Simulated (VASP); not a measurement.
Wanted: the native input for a VASP 6.6.1 run.

```yaml
Task: single point
Functional: PBEsol
Potentials_or_basis: VASP PAW PBE potentials, release 64 (Sn_d, Si)
Cutoff: 500 eV
k_mesh: 6 × 6 × 6
Occupations: gaussian, width 0.01 eV
Spin: no spin polarisation
Dipole_correction: no
Further_INCAR_settings: ALGO = Normal; EDIFF = 1e-06; NBANDS = 21
```

The structure of Si3Sn lies in POSCAR:

```
Si3Sn
1.0
   -0.0000003373     -2.8521023932     -2.8521030552
   -2.8521023932     -0.0000003373     -2.8521030552
    2.8718965502      2.8718965502     -5.7239999322
Sn Si
1 3
Direct
    0.5005830857      0.5005830857      0.4982506597
    0.0001547642      0.0001547642     -0.0004643326
    0.6312161550      0.6312161550      0.1063516188
    0.1180459951      0.1180459951      0.6458620542
```

The input as run:

INCAR

```
SYSTEM = Si3Sn
PREC     = Accurate       ! precision mode
ENCUT    = 500            ! plane-wave cutoff, eV
EDIFF    = 1E-6           ! SCF threshold, eV
ISMEAR   = 0              ! smearing method
SIGMA    = 0.01           ! smearing width, eV
LREAL    = .False.        ! projectors in reciprocal space
LASPH    = .True.         ! aspherical terms in the spheres
NELM     = 120            ! most SCF steps
ALGO     = Normal         ! electronic algorithm
ISIF     = 2              ! what is computed and relaxed
LWAVE    = .False.        ! write WAVECAR
LCHARG   = .True.         ! write CHGCAR
GGA      = PS             ! functional
LELF     = .True.         ! ELF
LVHAR    = .True.       
NBANDS   = 21             ! bands
GGA_COMPAT= .False.
```

KPOINTS

```
regular mesh
0
Gamma
  6 6 6
  0 0 0
```

Potentials or basis: VASP PAW PBE potentials, release 64 (Sn_d, Si).

Run with:

```sh
$ cat potpaw_PBE.64/Sn_d/POTCAR potpaw_PBE.64/Si/POTCAR > POTCAR
$ mpirun -np 1 vasp_std > vasp.out
```

Results of the run:

```
Pressure               : 0.0 GPa
Largest force          : 0.023 eV/Å
Band gap on the k mesh : 0.09 eV (least direct gap 0.33 eV)
```

Caveat: the PAW data sets were made with another functional, which shifts forces and pressure a little; spin-orbit coupling is left out, which moves the levels of the heavy elements.

It took 51 s on 1 thread of Intel(R) Xeon(R) Processor (Emerald Rapids) (shared host), peak memory 0.23 GiB.
